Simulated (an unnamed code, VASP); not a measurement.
## Two plane-wave programs on Ta4N5

The input INCAR:

```
  PREC = Accurate
  ENCUT = 600
  EDIFF = 1E-6
  ISMEAR = -1
  SIGMA = 0.15
  LREAL = False
  LASPH = True
  NELM = 60
  ALGO = Fast
  ISIF = 3
  LWAVE = False
  LCHARG = False
  GGA = PS
  IBRION = 2
  NSW = 80
  EDIFFG = -0.001
```

KPOINTS

```
Automatic mesh
0
Gamma
  10 10 10
```

POSCAR

```
Ta4N5
1.0
   -3.4127997727      3.4127997727      2.1268887575
    3.4127997727     -3.4127997727      2.1268887575
    3.4127997727      3.4127997727     -2.1268887575
Ta N
4 5
Direct
    0.7843847853      0.6048724998      0.3892572851
    0.3951275002      0.7843847853      0.1795122855
    0.6048724998      0.2156152147      0.8204877145
    0.2156152147      0.3951275002      0.6107427149
    0.5000000000      0.5000000000      0.0000000000
    0.9081725665      0.3059167658      0.2140893323
    0.6940832342      0.9081725665      0.6022558007
    0.3059167658      0.0918274335      0.3977441993
    0.0918274335      0.6940832342      0.7859106677
```

Input for the unnamed code:

```yaml
crystal:
  lattice:
    - [-3.4127997725, 3.4127997725, 2.1268887604]
    - [3.4127997725, -3.4127997725, 2.1268887604]
    - [3.4127997725, 3.4127997725, -2.1268887604]
  atoms:
    - { symbol: Ta, position: [0.7843847865, 0.6048724989, 0.3892572855] }
    - { symbol: Ta, position: [0.3951275011, 0.7843847865, 0.1795122876] }
    - { symbol: Ta, position: [0.6048724989, 0.2156152135, 0.8204877124] }
    - { symbol: Ta, position: [0.2156152135, 0.3951275011, 0.6107427145] }
    - { symbol: "N", position: [0.5, 0.5, 0.0] }
    - { symbol: "N", position: [0.9081725662, 0.3059167646, 0.2140893308] }
    - { symbol: "N", position: [0.6940832354, 0.9081725662, 0.6022558015] }
    - { symbol: "N", position: [0.3059167646, 0.0918274338, 0.3977441985] }
    - { symbol: "N", position: [0.0918274338, 0.6940832354, 0.7859106692] }
basis:
  ecutwfc: 420
kpoints:
  mp_grid: { grid: [10, 10, 10] }
hamiltonian:
  xc: pbesol
scf:
  occupations: { method: fermi_dirac, width: 0.15 }
output:
  forces: true
  stress: true
  eigenvalues: true
relax:
  adjacent_minimum: "off"
  f_tol: 0.001
  max_steps: 60
  cell: { stress_tol: 0.01 }
```

Alike in both runs: task relaxation of cell and atoms; functional PBEsol; k mesh 10 × 10 × 10; occupations fermi-dirac, width 0.15 eV; no spin polarisation.

```csv
,VASP,unnamed code
version,VASP 6.6.1,unnamed code
potentials or method,"VASP PAW PBE potentials, release 64 (Ta_pv, N)","scalar-relativistic, plane waves, PAW"
plane-wave cutoff (eV),600,420
valence electrons in the cell,69,77
```

|  | VASP | unnamed code | unnamed code less VASP |
| --- | --- | --- | --- |
| gap on the k mesh at the Fermi level, each at its own relaxed structure (eV) | none | none | - |
| relaxed volume (Å³/atom) | 11.04 | 11.01 | -0.022 |
| relaxed length of the cell vector where the two differ most in proportion (Å) | 5.278 | 5.274 | -0.0036 |

VASP's potentials were made for PBE, not for PBEsol. A gap of «none» marks a metal or a gap that the smearing closes. VASP's potentials hold 69 valence electrons a cell and the unnamed code's 77, so a difference there can come from the potentials and not from the codes.

Neither program's run includes spin-orbit coupling.

Time and hardware:

- unnamed code: 116 s of wall time on 4 threads of an Intel Xeon at 2.5 GHz (Skylake/Cascade Lake), started by `dft run input.yaml --threads 4 --pin off --max-ram 12288MiB --backend cpu --events-out ev --progress --plain --runs-dir out`.

Each time is that of a single run on a shared host, so it is rough. The unnamed code's time covers its whole relaxation, of 5 steps. The unnamed code was a development build.
